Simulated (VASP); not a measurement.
**HgTe: single point with PBEsol**

The system is HgTe.

```
CELL_PARAMETERS angstrom
4.65544 0.00000 0.00000
-2.32772 4.03173 0.00000
0.00000 0.00000 10.42319
ATOMIC_POSITIONS crystal
Hg 0.31614 0.31614 0.00000
Hg 0.00000 0.68386 0.66667
Hg 0.68386 0.00000 0.33333
Te 0.48557 0.48557 0.50000
Te 0.00000 0.51443 0.16667
Te 0.51443 0.00000 0.83333
```

```yaml
Program: VASP 6.6.1
Task: single point
Functional: PBEsol
Potentials_or_basis: VASP PAW PBE potentials, release 64 (Hg, Te)
Cutoff: 500 eV
k_mesh: 4 × 4 × 2
Occupations: gaussian, width 0.01 eV
Spin: no spin polarisation
```

```
Pressure               : -1.4 GPa
Largest force          : 0.020 eV/Å
Band gap on the k mesh : 0.59 eV (least direct gap 0.77 eV)
```

Forces on the atoms (eV/Å):
```
Hg   0.010  0.017  0.000
Hg   0.010 -0.017  0.000
Hg  -0.020  0.000  0.000
Te  -0.007 -0.013  0.000
Te  -0.007  0.013  0.000
Te   0.015  0.000  0.000
```

Stress tensor (GPa, compression positive):
```
-1.26  0.00  0.00
 0.00 -1.26  0.00
 0.00  0.00 -1.79
```

Levels at points of the mesh, in eV from the valence-band top:
```
           k point  band 24  band 25  band 26  band 27  band 28  band 29  band 30  band 31
(0.00, 0.00, 0.00)    -1.24    -0.20    -0.18    -0.18     0.59     2.12     2.12     3.04
(0.50, 0.00, 0.00)    -2.03    -1.34    -1.06    -0.89     0.68     1.52     1.74     2.53
(0.00, 0.00, 0.50)    -1.28    -0.28    -0.28     0.00     1.41     1.41     2.04     2.62
(0.50, 0.00, 0.50)    -2.04    -1.93    -1.07    -0.80     0.96     1.56     2.30     2.59
```

Run time: 2 min on 1 thread of Intel(R) Xeon(R) Processor (Emerald Rapids) (shared host), peak memory 0.32 GiB.

Caveat: the PAW data sets were made with another functional, which shifts forces and pressure a little; spin-orbit coupling is left out, which moves the levels of the heavy elements. A k mesh can miss the band edges.
